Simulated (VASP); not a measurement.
# GaP (Imm2) in VASP: G0W0 quasiparticle levels with PBEsol

Aim: the G0W0 quasiparticle levels of GaP with PBEsol.

Everything below comes from runs of VASP 6.6.1. Logs are shortened: lines on timing, memory, paths and dates and some standing lists are left out, and cuts for length are marked.

## 1. The cell of the first run

Symmetry: Imm2, No. 44, orthorhombic system. Conventional cell: a = 3.807 Å, b = 3.847 Å, c = 5.462 Å, α = 90.00°, β = 90.00°, γ = 90.00°. Ga (site symmetry mm2) has 4 P at 2.35 Å within 3.1 Å. Within 3.1 Å of P (site symmetry mm2) lie 4 Ga at 2.35 Å.

## 2. G0W0 quasiparticle levels, PBEsol

POSCAR reads:

```
GaP
1.0
   -0.0138904141      2.7061331874      2.7312279055
    2.7061331874     -0.0138904141      2.7312279055
    2.6922427733      2.6922427733      0.0000000000
Ga P
1 1
Direct
   -0.0007490349     -0.0007490349      0.0007490349
    0.2507490349      0.2507490349      0.2492509651
```

INCAR.step1 reads:

```
ALGO = Normal
EDIFF = 1E-8
ENCUT = 500
GGA = PS
ISMEAR = 0
LASPH = T
LCHARG = F
LREAL = F
LWAVE = T
NELM = 100
PREC = Accurate
SIGMA = 0.01
```

INCAR.step2 reads:

```
ALGO = Exact
EDIFF = 1E-8
ENCUT = 500
GGA = PS
ISMEAR = 0
ISTART = 1
LASPH = T
LCHARG = F
LOPTICS = T
LREAL = F
LWAVE = T
NBANDS = 228
NELM = 1
PREC = Accurate
SIGMA = 0.01
```

INCAR.step3 reads:

```
ALGO = EVGW0
EDIFF = 1E-8
ENCUT = 500
ENCUTGW = 180.0
GGA = PS
ISMEAR = 0
ISTART = 1
LASPH = T
LCHARG = F
LREAL = F
LWAVE = F
NBANDS = 228
NBANDSGW = 17
NELMGW = 1
NOMEGA = 96
OMEGAMAX = 20
PREC = Accurate
PRECFOCK = Fast
SIGMA = 0.01
```

KPOINTS reads:

```
k-points
0
Gamma
  4 4 4
```

Potentials or basis: VASP PAW PBE potentials, release 64 (Ga_d_GW, P_GW).

The run is started by

```sh
> cat potpaw_PBE.64/Ga_d_GW/POTCAR potpaw_PBE.64/P_GW/POTCAR > POTCAR
> cp INCAR.step1 INCAR
> mpirun -np 1 vasp_std > vasp.out
> cp INCAR.step2 INCAR
> mpirun -np 1 vasp_std > vasp.out
> cp INCAR.step3 INCAR
> mpirun -np 1 vasp_std > vasp.out
```

OUTCAR:

```text
EDIFF = 1E-8
   ENCUT = 500
   ENCUTGW = 180.0
   GGA = PS
   ISMEAR = 0
   ISTART = 1
   LASPH = T
   LREAL = F
   NELMGW = 1
   PREC = Accurate
   PRECFOCK = Fast

 ion  position               nearest neighbor table
   1  0.999  0.999  0.001-   2 2.35   2 2.35   2 2.35   2 2.35
   2  0.251  0.251  0.249-   1 2.35   1 2.35   1 2.35   1 2.35

  LATTYP: Found a body centered orthorhombic cell.
 ALAT       =     3.8074062432
 B/A-ratio  =     1.0103188421
 C/A-ratio  =     1.4346921400

  Lattice vectors:

 A1 = (   0.0138904141,  -2.7061331874,  -2.7312279055)
 A2 = (  -0.0138904141,   2.7061331874,  -2.7312279055)
 A3 = (   2.7061331874,  -0.0138904141,   2.7312279055)

Analysis of symmetry for initial positions (statically):
=====================================================================
 Subroutine PRICEL returns:
 Original cell was already a primitive cell.

 Routine SETGRP: Setting up the symmetry group for a
 body centered orthorhombic supercell.

 Subroutine GETGRP returns: Found  4 space group operations
 (whereof  4 operations were pure point group operations)
 out of a pool of  8 trial point group operations.

The static configuration has the point symmetry C_2v.

Analysis of symmetry for dynamics (positions and initial velocities):
=====================================================================
 Subroutine PRICEL returns:
 Original cell was already a primitive cell.

 Routine SETGRP: Setting up the symmetry group for a
 body centered orthorhombic supercell.

 Subroutine GETGRP returns: Found  4 space group operations
 (whereof  4 operations were pure point group operations)
 out of a pool of  8 trial point group operations.

The dynamic configuration has the point symmetry C_2v.

 Subroutine INISYM returns: Found  4 space group operations
 (whereof  4 operations are pure point group operations),
 and found     1 'primitive' translations

----------------------------------------------------------------------------------------

                                     Primitive cell
[... 45 lines left out ...]

 Following reciprocal coordinates:
            Coordinates               Weight
  0.000000  0.000000  0.000000      1.000000
  0.250000 -0.000000  0.000000      4.000000
  0.500000 -0.000000  0.000000      2.000000
  0.250000  0.250000  0.000000      2.000000
  0.500000  0.250000  0.000000      4.000000
 -0.250000  0.250000  0.000000      2.000000
[... 10 lines left out ...]
  0.250000  0.250000  0.500000      2.000000
 -0.250000  0.250000  0.500000      2.000000
   k-points           NKPTS =     18   k-points in BZ     NKDIM =     64   number of bands    NBANDS=    228
   number of dos      NEDOS =    301   number of ions     NIONS =      2
   total plane-waves  NPLWV =  21952
   dimension x,y,z NGX =    28 NGY =   28 NGZ =   28
   dimension x,y,z NGXF=    56 NGYF=   56 NGZF=   56
   ions per type =               1   1
   NGX,Y,Z   is equivalent  to a cutoff of  12.11, 12.11, 12.23 a.u.
   NGXF,Y,Z  is equivalent  to a cutoff of  24.21, 24.21, 24.45 a.u.
 SYSTEM =  unknown system
   PREC   = accura    normal or accurate (medium, high low for compatibility)
   ISTART =      1    job   : 0-new  1-cont  2-samecut
   ICHARG =      0    charge: 1-file 2-atom 10-const
   ISPIN  =      1    spin polarized calculation?
   LNONCOLLINEAR =      F non collinear calculations
   LSORBIT =      F    spin-orbit coupling
   LASPH  =      T    aspherical Exc in radial PAW
   ENCUT  =  500.0 eV  36.75 Ry    6.06 a.u.   7.01  7.01  6.94*2*pi/ulx,y,z
   NELM   =     60;   NELMIN=  2; NELMDL=  0     # of ELM steps
   EDIFF  = 0.1E-07   stopping-criterion for ELM
   LREAL  =      F    real-space projection
   EDIFFG = 0.1E-06   stopping-criterion for IOM
   NSW    =      0    number of steps for IOM
   IBRION =     -1    ionic relax: 0-MD 1-quasi-New 2-CG
   NFREE  =      0    steps in history (QN), initial steepest desc. (CG)
   ISIF   =      0    stress and relaxation
   ISYM   =      3    0-nonsym 1-usesym 2-fastsym
   POTIM  = 0.5000    time-step for ionic-motion
   TEBEG  =    0.0;   TEEND  =   0.0 temperature during run
   PSTRESS=    0.0 pullay stress
   NELECT =      18.0000    total number of electrons
   NUPDOWN=      -1.0000    fix difference up-down
   EMIN   =  10.00;   EMAX   =-10.00  energy-range for DOS
   EFERMI =   0.00;   METHOD = LEGACY
   ISMEAR =     0;   SIGMA  =   0.01  broadening in eV -4-tet -1-fermi 0-gaus
   EFERMI_NEDOS =   21; number of points for ismear=-14 and -15
   IALGO  =     38    algorithm
   IMIX   =      4    mixing-type and parameters
     AMIX     =   0.40;   BMIX     =  1.00
     AMIX_MAG =   1.60;   BMIX_MAG =  1.00
  volume/ion in A,a.u.               =      20.00       134.97
  Fermi-wavevector in a.u.,A,eV,Ry     =   1.254510  2.370680 21.412779  1.573795
  Thomas-Fermi vector in A             =   2.388311
   LORBIT       =      0    0 simple, 1 ext, 2 COOP (PROOUT), +10 PAW based schemes
   GGA     = PS    functional components
   LHFCALC =     T    Hartree Fock is set to
   PRECFOCK=fast      Normal, Fast or Accurate (Low or Medium for compatibility)
   ENCUT4O =  -1.0   cutoff for four orbital integrals eV
   NKREDX  =     1    reduce k-point grid by
   NKREDY  =     1    reduce k-point grid by
   NKREDZ  =     1    reduce k-point grid by
   AEXX    =    1.0000 exact exchange contribution
   HFSCREEN=    0.0000 screening length (either q_TF or 0.3 A-1)
   HFSCREENC=   0.0000 screening length for correlation (either q_TF or 0.3 A-1)
   ENCUTFOCK=  -1.0 apply spherical cutoff to Coloumb kernel
   IVDW    =     0    specifies the selected vdW correction
   LEPSILON=     F    determine dielectric tensor
   LRPA    =     F    only Hartree local field effects (RPA)
   LRPAFORCE           =     F    calculate RPA forces
   ENCUTGW             = 180.0    cutoff for response function in eV
   ENCUTGWSOFT         = 144.0    soft cutoff for Coulomb kernel in GW response function in eV
   ENCUTLF             =  -1.0    cutoff for local field effects
   NELMGW              =     1    number of iterations in solving QP/BSE equation
   NELMHF              =     1    number of iterations in the inner HF iteration
   NKREDLFX            =     1    NKREDLFY  =   1   NKREDLFZ  =   1
 non-spin polarized calculation
 Gauss-broadening in eV      SIGMA  =   0.01
  energy-cutoff  :      500.00
  volume of cell :       40.00
 maximum number of plane-waves:      1025
  NGX = 16; NGY = 16; NGZ = 16
   NGX = 13   NGY = 13   NGZ = 13
 maximum number of plane-waves:       228

 QP shifts <psi_nk| G(iteration)W_0 |psi_nk>: iteration 1
 for sc-GW calculations column KS-energies equals QP-energies in previous step
 and V_xc(KS)=  KS-energies - (<T + V_ion + V_H > + <T+V_H+V_ion>^1  + <V_x>^1)

 k-point   1 :       0.0000    0.0000    0.0000
  band No.  KS-energies  QP-energies   sigma(KS)   V_xc(KS)     V^pw_x(r,r')   Z            occupation Imag(sigma)

      1     -10.1746     -12.4039     -24.8964     -21.6408     -34.9616       0.6848       2.0000       0.1688
      2     -10.1717     -12.4000     -24.8985     -21.6434     -34.9662       0.6845       2.0000       0.1696
      3     -10.1717     -12.4000     -24.8985     -21.6434     -34.9662       0.6845       2.0000       0.1696
      4     -10.0701     -12.3376     -25.0642     -21.7691     -35.1065       0.6881       2.0000       0.1369
      5     -10.0701     -12.3376     -25.0642     -21.7691     -35.1065       0.6881       2.0000       0.1369
      6      -8.1845      -8.7076     -12.2266     -11.4213     -18.6742       0.6495       2.0000       0.9741
[... 353 lines left out ...]
      3     -10.1113     -12.3559     -25.0044     -21.7361     -35.0805       0.6868       2.0000       0.1599
      4     -10.0879     -12.3423     -25.0307     -21.7445     -35.0778       0.6860       2.0000       0.1413
      5     -10.0601     -12.3255     -25.0679     -21.7790     -35.1212       0.6888       2.0000       0.1353
      6      -5.0057      -5.5998     -13.7279     -12.8708     -19.3304       0.6933       2.0000       0.6322
[... 9 lines left out ...]
     16      18.2364      18.4855     -10.9961     -11.3335      -4.0406       0.7383       0.0000      -0.6527
     17      18.3228      18.4160     -10.3163     -10.4398      -3.7228       0.7545       0.0000      -0.6437
```

OUTCAR.step1:

```text
EDIFF = 1E-8
   ENCUT = 500
   GGA = PS
   ISMEAR = 0
   LASPH = T
[... 501 lines left out ...]
 -----------------------------------------------------------------------------------
      2.69224      2.69224      5.45836        -0.000000     -0.000000      0.006254
      1.34612      1.34612      1.36971         0.000000      0.000000     -0.006254
 -----------------------------------------------------------------------------------
    total drift:                                0.000008      0.000008      0.000132

  FREE ENERGIE OF THE ION-ELECTRON SYSTEM (eV)
  ---------------------------------------------------
  free  energy   TOTEN  =        -9.7598802953 eV

  energy  without entropy=       -9.7598802953  energy(sigma->0) =       -9.75988030
```

OUTCAR.step2:

```text
EDIFF = 1E-8
   ENCUT = 500
   GGA = PS
   ISMEAR = 0
[... 980 lines left out ...]
  --------------------------------------------------------------------------------------------------------------
     0.00000    21.43748    21.43748    21.16333    -0.20249     0.00000     0.00000
     2.21863    32.38204    32.38204    29.23104     1.13831     0.00000     0.00000
     4.43726   -16.63883   -16.63883   -19.18012     3.85574    -0.00000    -0.00000
     6.65589    -6.50380    -6.50380    -6.25253    -0.01582    -0.00000    -0.00000
     8.87452    -1.48176    -1.48176    -1.40992    -0.18152    -0.00000    -0.00000
    11.09315    -2.18115    -2.18115    -2.01609     0.02701    -0.00000    -0.00000
[... 92 lines left out ...]
   217.42564     0.98743     0.98743     0.98745    -0.00001    -0.00000    -0.00000
   219.64427     0.98772     0.98772     0.98775    -0.00001    -0.00000    -0.00000
```

Run time: 4.9 min. Hardware: 1 thread of Intel Xeon 6975P-C (Granite Rapids), shared host; peak memory 0.62 GiB.

What came out:

```yaml
Quasiparticle_gap: 2.03 eV
Least_direct_quasiparticle_gap: 2.70 eV
Band_gap_of_the_starting_levels_on_the_mesh: 1.37 eV
Least_direct_gap_of_the_starting_levels_on_the_mesh: 1.77 eV
```

Caveat: the k points lie up to 0.50 Å⁻¹ apart; bands, screening cutoff and mesh are small and nothing is extrapolated, so the quasiparticle values aren't converged.
